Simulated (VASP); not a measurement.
Write the native input for VASP 6.6.1 that does the following.

| Quantity | Value |
| --- | --- |
| Task | single point |
| Functional | PBEsol |
| Dispersion | D3(BJ) |
| Potentials or basis | VASP PAW PBE potentials, release 64 (Ti_sv) |
| Cutoff | 500 eV |
| k mesh | 17 × 17 × 9 |
| Occupations | fermi-dirac, width 0.08 eV |
| Spin | no spin polarisation |
| Hubbard terms | Ti d U = 6.0 eV |
| Dipole correction | no |
| Further INCAR settings | ALGO = Normal; EDIFF = 1e-06; NBANDS = 19 |

The structure of Ti lies in POSCAR:

```
Ti
1.0
    2.0067806240      0.0000000000      0.0000000000
   -1.0033903120      1.7379230002      0.0000000000
    0.0000000000      0.0000000000      3.8385813905
Ti
2
Direct
    0.3333333333      0.6666666667      0.2500000000
    0.6666666667      0.3333333333      0.7500000000
```

The input as run:

INCAR

```
SYSTEM = Ti
ALGO = Normal
EDIFF = 1E-6
ENCUT = 500
GGA = PS
GGA_COMPAT = .FALSE.
ISIF = 2
ISMEAR = -1
IVDW = 12
LASPH = .TRUE.
LCHARG = .TRUE.
LDAU = .TRUE.
LDAUJ = 0
LDAUL = 2
LDAUPRINT = 1
LDAUTYPE = 2
LDAUU = 6
LELF = .TRUE.
LMAXMIX = 4
LREAL = .FALSE.
LVHAR = .TRUE.
LWAVE = .FALSE.
NBANDS = 19
NELM = 200
PREC = Accurate
SIGMA = 0.08
```

KPOINTS

```
k-points
0
G
  17 17 9
  0 0 0
```

Potentials or basis: VASP PAW PBE potentials, release 64 (Ti_sv).

Command:

```sh
$ cat potpaw_PBE.64/Ti_sv/POTCAR > POTCAR
$ mpirun -np 1 vasp_std > vasp.out
```

It gave:

```yaml
Pressure: 463.6 GPa
Band_gap_on_the_k_mesh: zero (bands 12 and 13 overlap by 1.70 eV)
Dispersion_energy_per_atom: -1.569 eV
```

Caveat: three body term missing; atoms lie so close that the PAW spheres overlap strongly, which falsifies energies and pressures; the stress differs along the axes, from 444 to 473 GPa; the dispersion term is far too large for a dense solid, which distorts pressure and volume; the PAW data sets were made with another functional, which shifts forces and pressure a little; U without spin polarisation on a metal has little footing; the U is typed as a test and isn't derived for this compound.

Wall time 70 s on 1 thread of Intel Xeon 8481C (shared host), peak memory 0.16 GiB.
